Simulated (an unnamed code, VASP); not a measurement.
## One calculation of NiO, two programs

File INCAR:

```
SYSTEM = NiO
PREC = Accurate
ENCUT = 520
EDIFF = 1E-6
ISMEAR = 0
SIGMA = 0.05
LREAL = .False.
LASPH = .True.
NELM = 150
ALGO = Normal
ISIF = 2
LWAVE = .False.
LCHARG = .True.
ISPIN = 2
MAGMOM = 2 -2 0 0
LORBIT = 11
LMAXMIX = 4
GGA = PE
LELF = .True.
LVHAR = .True.
NBANDS = 28
```

Contents of KPOINTS:

```
Automatic mesh
0
Gamma
  10 10 6
  0 0 0
```

The input POSCAR:

```
NiO
1.0
    1.4909133174      0.8607792052      2.4344440826
   -1.4909133174      2.5823376155      0.0000000000
   -2.9818266348     -1.7215584103      2.4344440826
Ni O
2 2
Direct
    1.0000000000      0.0000000000      0.0000000000
    1.5000000000      0.5000000000      0.5000000000
    1.0000000000      0.0000000000      0.5000000000
    1.5000000000      0.5000000000      1.0000000000
```

Input for the unnamed code:

```yaml
crystal:
  lattice:
    - [1.4909133174, 0.8607792052, 2.4344440826]
    - [-1.4909133174, 2.5823376155, 0.0]
    - [-2.9818266348, -1.7215584103, 2.4344440826]
  atoms:
    - { symbol: Ni, position: [1.0, 0.0, 0.0], spin: 2.0 }
    - { symbol: O, position: [1.0, 0.0, 0.5] }
    - { symbol: Ni, position: [1.5, 0.5, 0.5], spin: -2.0 }
    - { symbol: O, position: [1.5, 0.5, 1.0] }
basis:
  ecutwfc: 420
  ecutrho_ratio: 4
kpoints:
  mp_grid: { grid: [10, 10, 6] }
hamiltonian:
  xc: pbe
scf:
  occupations: { method: gaussian, width: 0.05 }
  lower_state_search: "off"
output:
  forces: true
  stress: true
  eigenvalues: true
  populations: true
magnetization:
  spin_polarized: true
```

Alike in both runs: task single point; functional PBE; k mesh 10 × 10 × 6; occupations gaussian, width 0.05 eV; collinear spin.

```csv
,VASP,unnamed code
version,VASP 6.6.1,unnamed code
potentials or method,"VASP PAW PBE potentials, release 64 (Ni, O)","scalar-relativistic, plane waves, PAW"
plane-wave cutoff (eV),520,420
valence electrons in the cell,32,48
```

|  | VASP | unnamed code | unnamed code less VASP |
| --- | --- | --- | --- |
| gap on the k mesh at the Fermi level (eV) | none | none | - |
| pressure (GPa) | -0.8 | 0.1 | +0.84 |
| net moment per atom (μB) | 0.00 | 0.00 | 0.000 |
| size of the moment on the site where the two differ most (μB) | 0.08 | 0.09 | +0.010 |

Site moments also hang on the region over which each program counts them. A gap of «none» marks a metal or a gap that the smearing closes. VASP's potentials hold 32 valence electrons a cell and the unnamed code's 48, so a difference there can come from the potentials and not from the codes.

Time and hardware:

|  | unnamed code | VASP |
| --- | --- | --- |
| wall time | 11 s | not given |
| run on | 2 threads | 1 core |
| processor | Arm Neoverse V1 | Intel Xeon 6975P-C (Granite Rapids) |
| launch command | `dft run input.yaml --threads 2 --pin off --max-ram 5120MiB --backend cpu --events-out ev --progress --plain --runs-dir out` | `mpirun -np 1 vasp_std > vasp.out` |

Each time is that of a single run on a host shared with other jobs, which can slow it. A time includes anything else that the run computed. The unnamed code was a development build.
